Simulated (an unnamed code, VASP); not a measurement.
Se: VASP beside the unnamed code

File INCAR:

```
  PREC = Accurate
  ENCUT = 520
  EDIFF = 1E-6
  ISMEAR = 0
  SIGMA = 0.15
  LREAL = F
  LASPH = T
  NELM = 60
  ALGO = Normal
  ISIF = 2
  LWAVE = F
  LCHARG = F
  GGA = PS
  NBANDS = 9
```

The input KPOINTS:

```
regular mesh
0
Gamma
  20 20 20
```

POSCAR

```
Se
1.0
   -1.6182761842      1.6182761842      1.6608623995
    1.6182761842     -1.6182761842      1.6608623995
    1.6182761842      1.6182761842     -1.6608623995
Se
1
Direct
    0.0000000000      0.0000000000      0.0000000000
```

Input for the unnamed code:

```yaml
crystal:
  lattice:
    - [-1.6182761842, 1.6182761842, 1.6608623995]
    - [1.6182761842, -1.6182761842, 1.6608623995]
    - [1.6182761842, 1.6182761842, -1.6608623995]
  atoms:
    - { symbol: Se, position: [0.0, 0.0, 0.0] }
basis:
  ecutwfc: 420
kpoints:
  mp_grid: { grid: [20, 20, 20] }
hamiltonian:
  xc: pbesol
scf:
  occupations: { method: gaussian, width: 0.15 }
output:
  forces: true
  stress: true
  eigenvalues: true
```

Change from the starting cell: strain -0.050 along x and y, -0.025 along z, atoms carried along.

Alike in both runs: task single point; functional PBEsol; k mesh 20 × 20 × 20; occupations gaussian, width 0.15 eV; no spin polarisation.

|  | VASP | unnamed code |
| --- | --- | --- |
| version | VASP 6.6.1 | unnamed code |
| potentials or method | VASP PAW PBE potentials, release 64 (Se) | scalar-relativistic, plane waves, PAW |
| plane-wave cutoff (eV) | 520 | 420 |
| valence electrons in the cell | 6 | 16 |

The unnamed code gave:

```
gap on the k mesh at the Fermi level (eV)                     : none
pressure (GPa)                                                : 11.2
traceless stress, the component that is largest in VASP (GPa) : -1.29
```

Problem. Estimate VASP's values.

Solution. gap on the k mesh at the Fermi level (eV): none; pressure (GPa): 11.3; traceless stress, the component that is largest in VASP (GPa): -1.29.

VASP's potentials were made for PBE, not for PBEsol. A gap of «none» marks a metal or a gap that the smearing closes. The functional is the same, so the differences come from potentials, cutoffs and numerics. VASP's potentials hold 6 valence electrons a cell and the unnamed code's 16, so a difference there can come from the potentials and not from the codes.

Time and hardware:

- unnamed code: 7.7 s of wall time on 1 thread (processor not recorded), started by `dft run input.yaml --threads 1 --pin off --max-ram 1228MiB --backend cpu --events-out ev --progress --plain --runs-dir out`.

Each time is that of a single run on a host shared with other jobs, which can slow it. A run may also have computed things that aren't shown. The unnamed code was a development build. These times show the scale of the cost.
